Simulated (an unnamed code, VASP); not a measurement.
One calculation of Al9H, two programs

```
CELL_PARAMETERS angstrom
5.70709 0.00000 0.00000
-1.42677 9.70148 0.00000
0.00000 0.00000 22.79037
ATOMIC_POSITIONS crystal
Al 0.26622 0.06489 0.17551
Al 0.76622 0.06489 0.17551
Al 0.33548 0.34192 0.21920
Al 0.83548 0.34192 0.21920
Al 0.14933 0.59733 0.22794
Al 0.64933 0.59733 0.22794
Al 0.46318 0.85274 0.23668
Al 0.96318 0.85274 0.23668
Al 0.03198 0.12771 0.28083
Al 0.53198 0.12771 0.28083
Al 0.09979 0.40422 0.33011
Al 0.59979 0.40422 0.33011
Al 0.41440 0.65967 0.33698
Al 0.91440 0.65967 0.33698
Al 0.22631 0.91108 0.34493
Al 0.72631 0.91108 0.34493
Al 0.29624 0.18141 0.38571
Al 0.79624 0.18141 0.38571
H 0.41060 0.91108 0.51734
H 0.54202 0.91108 0.51734
```

Alike in both runs: task single point; functional PBE; k mesh 5 × 3 × 1; occupations gaussian, width 0.1 eV; no spin polarisation.

```csv
,VASP,unnamed code
version,VASP 6.6.1,unnamed code
potentials or method,"VASP PAW PBE potentials, release 64 (Al, H)","scalar-relativistic, plane waves, PAW"
plane-wave cutoff (eV),520,420
valence electrons in the cell,56,56
```

```tsv
	VASP	unnamed code	unnamed code less VASP
gap on the k mesh at the Fermi level (eV)	none	none	-
rms of the force components (eV/Å)	0.045	0.046	+0.0004
```

Atom by atom the forces differ by 0.005 eV/Å (rms over components). A gap of «none» marks a metal or a gap that the smearing closes.

Cost of the runs:

- unnamed code: 29 s of wall time on 1 thread of an Intel Xeon 6975P-C (Granite Rapids), started by `dft run input.yaml --threads 1 --pin off --max-ram 3072MiB --backend cpu --events-out ev --progress --plain --runs-dir out`.

Each run was timed once on a host shared with other jobs, which can slow it. A time includes anything else that the run computed. The unnamed code was a development build.
